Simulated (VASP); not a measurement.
# MgS (F-43m) in VASP: single point with PBEsol

Aim: the single point of MgS with PBEsol.

All numbers are computed with VASP 6.6.1; they aren't measurements. Logs are shortened: lines on timing, memory, paths and dates and some standing lists are left out, and cuts for length are marked.

## 1. The cell of the first run

Symmetry: F-43m, No. 216, cubic system. The conventional cell has a = 5.652 Å, b = 5.652 Å, c = 5.652 Å, α = 90.00°, β = 90.00°, γ = 90.00°. Within 3.2 Å of Mg (site symmetry -43m) lie 4 S at 2.45 Å. S (site symmetry -43m) has 4 Mg at 2.45 Å within 3.2 Å.

## 2. Single point, PBEsol

Contents of INCAR:

```
  ALGO = Normal
  EDIFF = 1E-6
  ENCUT = 600
  GGA = PS
  GGA_COMPAT = False
  ISIF = 2
  ISMEAR = 0
  LASPH = True
  LCHARG = False
  LREAL = False
  LWAVE = False
  NBANDS = 16
  NELM = 120
  PREC = Accurate
  SIGMA = 0.1
```

Contents of KPOINTS:

```
k-points
0
Gamma
  4 4 4
```

Contents of POSCAR:

```
MgS
1.0
    3.9964148386      0.0000000000      0.0000000000
    0.0000000000      5.6517840656      0.0000000000
    0.0000000000      0.0000000000      3.9964148386
Mg S
2 2
Direct
    0.0000000000      0.0000000000      0.0000000000
    0.5000000000      0.5000000000      0.5000000000
    0.0000000000      0.2500000000      0.5000000000
    0.5000000000      0.7500000000      0.0000000000
```

Potentials or basis: VASP PAW PBE potentials, release 64 (Mg, S).

Command:

```console
$ cat potpaw_PBE.64/Mg/POTCAR potpaw_PBE.64/S/POTCAR > POTCAR
$ mpirun -np 1 vasp_std > vasp.out
```

OUTCAR:

```text
EDIFF = 1E-6
   ENCUT = 600
   GGA = PS
   ISIF = 2
   ISMEAR = 0
   LASPH = True
   LREAL = False
   NELM = 120
   PREC = Accurate

 ion  position               nearest neighbor table
   1  0.000  0.000  0.000-   3 2.45   4 2.45   3 2.45   4 2.45
   2  0.500  0.500  0.500-   3 2.45   4 2.45   4 2.45   3 2.45
   3  0.000  0.250  0.500-   1 2.45   2 2.45   1 2.45   2 2.45
   4  0.500  0.750  0.000-   1 2.45   2 2.45   2 2.45   1 2.45

  LATTYP: Found a simple tetragonal cell.
 ALAT       =     3.9964148386
 C/A-ratio  =     1.4142135624

  Lattice vectors:

 A1 = (  -3.9964148386,   0.0000000000,   0.0000000000)
 A2 = (   0.0000000000,   0.0000000000,   3.9964148386)
 A3 = (   0.0000000000,   5.6517840656,   0.0000000000)

Analysis of symmetry for initial positions (statically):
=====================================================================
 Subroutine PRICEL returns following result:

  LATTYP: Found a face centered cubic cell.
 ALAT       =     5.6517840656

  Lattice vectors:

 A1 = (  -1.9982074193,   2.8258920328,   1.9982074193)
 A2 = (  -0.0000000000,   0.0000000000,   3.9964148386)
 A3 = (   1.9982074193,   2.8258920328,   1.9982074193)

   2 primitive cells build up your supercell.

 Routine SETGRP: Setting up the symmetry group for a
 simple tetragonal supercell.

 Subroutine GETGRP returns: Found  8 space group operations
 (whereof  8 operations were pure point group operations)
 out of a pool of 16 trial point group operations.

The static configuration has the point symmetry D_2d.

Analysis of symmetry for dynamics (positions and initial velocities):
=====================================================================
 Subroutine PRICEL returns following result:

  LATTYP: Found a face centered cubic cell.
 ALAT       =     5.6517840656

  Lattice vectors:

 A1 = (  -1.9982074193,   2.8258920328,   1.9982074193)
 A2 = (  -0.0000000000,   0.0000000000,   3.9964148386)
 A3 = (   1.9982074193,   2.8258920328,   1.9982074193)

   2 primitive cells build up your supercell.

 Routine SETGRP: Setting up the symmetry group for a
 simple tetragonal supercell.
[... 92 lines left out ...]
   ISPIN  =      1    spin polarized calculation?
   LNONCOLLINEAR =      F non collinear calculations
   LSORBIT =      F    spin-orbit coupling
   LASPH  =      T    aspherical Exc in radial PAW
   ENCUT  =  600.0 eV  44.10 Ry    6.64 a.u.   7.98 11.29  7.98*2*pi/ulx,y,z
   NELM   =    120;   NELMIN=  2; NELMDL= -5     # of ELM steps
   EDIFF  = 0.1E-05   stopping-criterion for ELM
   LREAL  =      F    real-space projection
   EDIFFG = 0.1E-04   stopping-criterion for IOM
   NSW    =      0    number of steps for IOM
   IBRION =     -1    ionic relax: 0-MD 1-quasi-New 2-CG
   NFREE  =      0    steps in history (QN), initial steepest desc. (CG)
   ISIF   =      2    stress and relaxation
   ISYM   =      2    0-nonsym 1-usesym 2-fastsym
   POTIM  = 0.5000    time-step for ionic-motion
   TEBEG  =    0.0;   TEEND  =   0.0 temperature during run
   PSTRESS=    0.0 pullay stress
   NELECT =      16.0000    total number of electrons
   NUPDOWN=      -1.0000    fix difference up-down
   EMIN   =  10.00;   EMAX   =-10.00  energy-range for DOS
   EFERMI =   0.00;   METHOD = LEGACY
   ISMEAR =     0;   SIGMA  =   0.10  broadening in eV -4-tet -1-fermi 0-gaus
   EFERMI_NEDOS =   21; number of points for ismear=-14 and -15
   IALGO  =     38    algorithm
   IMIX   =      4    mixing-type and parameters
     AMIX     =   0.40;   BMIX     =  1.00
     AMIX_MAG =   1.60;   BMIX_MAG =  1.00
  volume/ion in A,a.u.               =      22.57       152.29
  Fermi-wavevector in a.u.,A,eV,Ry     =   0.919615  1.737820 11.506329  0.845691
  Thomas-Fermi vector in A             =   2.044828
   LORBIT       =      0    0 simple, 1 ext, 2 COOP (PROOUT), +10 PAW based schemes
   GGA     = PS    functional components
   LHFCALC =     F    Hartree Fock is set to
   AEXX    =    0.0000 exact exchange contribution
   IVDW    =     0    specifies the selected vdW correction
   LEPSILON=     F    determine dielectric tensor
   LRPA    =     F    only Hartree local field effects (RPA)
 non-spin polarized calculation
 Gauss-broadening in eV      SIGMA  =   0.10
  energy-cutoff  :      600.00
  volume of cell :       90.27
 maximum number of plane-waves:      3080
 NGX is ok and might be reduce to    32

 number of electron      16.0000001 magnetization

 Free energy of the ion-electron system (eV)
  ---------------------------------------------------
  ext. energy  EPLUGINS =         0.00000000
  ---------------------------------------------------
  free energy    TOTEN  =       -17.82542757 eV

  energy without entropy =      -17.82542757  energy(sigma->0) =      -17.82542757

 E-fermi :   1.4975     XC(G=0):  -8.5958

 val. band max:        1.0389633651   @ k =   0.0000   0.0000   0.0000
 cond. band min:       4.3590773231   @ k =   0.0000   0.0000   0.0000
 fundamental gap:      3.3201139580
 Fermi energy:         1.4975460430

 k-point     1 :       0.0000    0.0000    0.0000
  band No.  band energies     occupation
      1     -10.2479      2.00000
      2      -9.3194      2.00000
      3      -1.8300      2.00000
      4      -0.0169      2.00000
      5      -0.0169      2.00000
      6       1.0383      2.00000
[... 319 lines left out ...]
      3      -1.2938      2.00000
      4      -1.2938      2.00000
      5      -0.8478      2.00000
      6      -0.8478      2.00000
[... 8 lines left out ...]
     15       9.4770      0.00000
     16       9.4770      0.00000

------------------------ aborting loop because EDIFF is reached ----------------------------------------

  FORCE on cell =-STRESS in cart. coord.  units (eV):
  Direction    XX          YY          ZZ          XY          YZ          ZX
  --------------------------------------------------------------------------------------
  -------------------------------------------------------------------------------------
  Total        0.0078967     -0.0751027      0.0078967      0.0000000     -0.0000000      0.0000000
  in kB        0.1401623     -1.3330289      0.1401623      0.0000000     -0.0000000      0.0000000
  external PRESSURE =      -0.3509014 kB  Pullay stress =       0.0000000 kB

 VOLUME and BASIS-vectors are now :
 -----------------------------------------------------------------------------
  energy-cutoff  :      600.00
  volume of cell :       90.27
      direct lattice vectors                 reciprocal lattice vectors
     3.996414839  0.000000000  0.000000000     0.250224274  0.000000000  0.000000000
     0.000000000  5.651784066  0.000000000     0.000000000  0.176935281  0.000000000
     0.000000000  0.000000000  3.996414839     0.000000000  0.000000000  0.250224274

 POSITION                                       TOTAL-FORCE (eV/Angst)
 -----------------------------------------------------------------------------------
      0.00000      0.00000      0.00000        -0.000000     -0.000000      0.000000
      1.99821      2.82589      1.99821        -0.000000     -0.000000      0.000000
      0.00000      1.41295      1.99821         0.000000      0.000000     -0.000000
      1.99821      4.23884      0.00000         0.000000      0.000000     -0.000000
 -----------------------------------------------------------------------------------
    total drift:                                0.000000     -0.000000     -0.000000

  FREE ENERGIE OF THE ION-ELECTRON SYSTEM (eV)
  ---------------------------------------------------
  free  energy   TOTEN  =       -17.8254275740 eV

  energy  without entropy=      -17.8254275740  energy(sigma->0) =      -17.82542757
```

OSZICAR:

```text
N       E                     dE             d eps       ncg     rms          rms(c)
DAV:   1     0.638480350203E+02    0.63848E+02   -0.66121E+03   584   0.905E+02
DAV:   2    -0.125296313105E+02   -0.76378E+02   -0.69437E+02   832   0.141E+02
DAV:   3    -0.187217609373E+02   -0.61921E+01   -0.61727E+01   752   0.438E+01
DAV:   4    -0.187962752847E+02   -0.74514E-01   -0.74496E-01   696   0.579E+00
DAV:   5    -0.187976190772E+02   -0.13438E-02   -0.13438E-02   752   0.791E-01    0.529E+00
DAV:   6    -0.179016797159E+02    0.89594E+00   -0.13202E+00   600   0.529E+00    0.386E+00
DAV:   7    -0.178225334849E+02    0.79146E-01   -0.32701E-01   640   0.266E+00    0.278E+00
DAV:   8    -0.178275544325E+02   -0.50209E-02   -0.28894E-02   624   0.109E+00    0.166E+00
DAV:   9    -0.178252357644E+02    0.23187E-02   -0.38390E-03   680   0.392E-01    0.408E-01
DAV:  10    -0.178254128906E+02   -0.17713E-03   -0.10016E-03   696   0.144E-01    0.311E-02
DAV:  11    -0.178254284024E+02   -0.15512E-04   -0.40970E-05   672   0.350E-02    0.686E-02
DAV:  12    -0.178254272732E+02    0.11292E-05   -0.65887E-06   728   0.130E-02    0.772E-03
DAV:  13    -0.178254275740E+02   -0.30085E-06   -0.26924E-07   520   0.299E-03
   1 F= -.17825428E+02 E0= -.17825428E+02  d E =-.192390E-11
```

Wall time 21 s (1 thread of Intel Xeon 8481C, shared host); peak memory 0.22 GiB.

Results:

| Quantity | Value |
| --- | --- |
| Free energy | -17.8254 eV |
| Pressure | 0.0 GPa |
| Band gap on the k mesh | 3.32 eV |

Levels at points of the mesh, in eV from the valence-band top:
| k point | band 5 | band 6 | band 7 | band 8 | band 9 | band 10 | band 11 | band 12 |
| --- | --- | --- | --- | --- | --- | --- | --- | --- |
| (0.00, 0.00, 0.00) | -1.06 | 0.00 | 0.00 | 0.00 | 3.32 | 3.70 | 5.55 | 7.88 |
| (0.50, 0.00, 0.00) | -1.43 | -1.43 | -0.35 | -0.35 | 6.27 | 6.27 | 6.71 | 6.71 |
| (0.00, 0.50, 0.00) | -0.58 | -0.58 | -0.58 | -0.58 | 5.03 | 5.03 | 6.44 | 6.44 |
| (0.50, 0.50, 0.00) | -0.33 | -0.33 | -0.33 | -0.33 | 5.01 | 5.01 | 7.55 | 7.55 |
| (0.50, 0.00, 0.50) | -1.06 | -1.06 | -1.06 | -1.06 | 3.70 | 3.70 | 5.55 | 5.55 |
| (0.50, 0.50, 0.50) | -1.89 | -1.89 | -1.37 | -1.37 | 5.39 | 5.39 | 7.91 | 7.91 |

Caveat: the PAW data sets were made with another functional, which shifts forces and pressure a little.
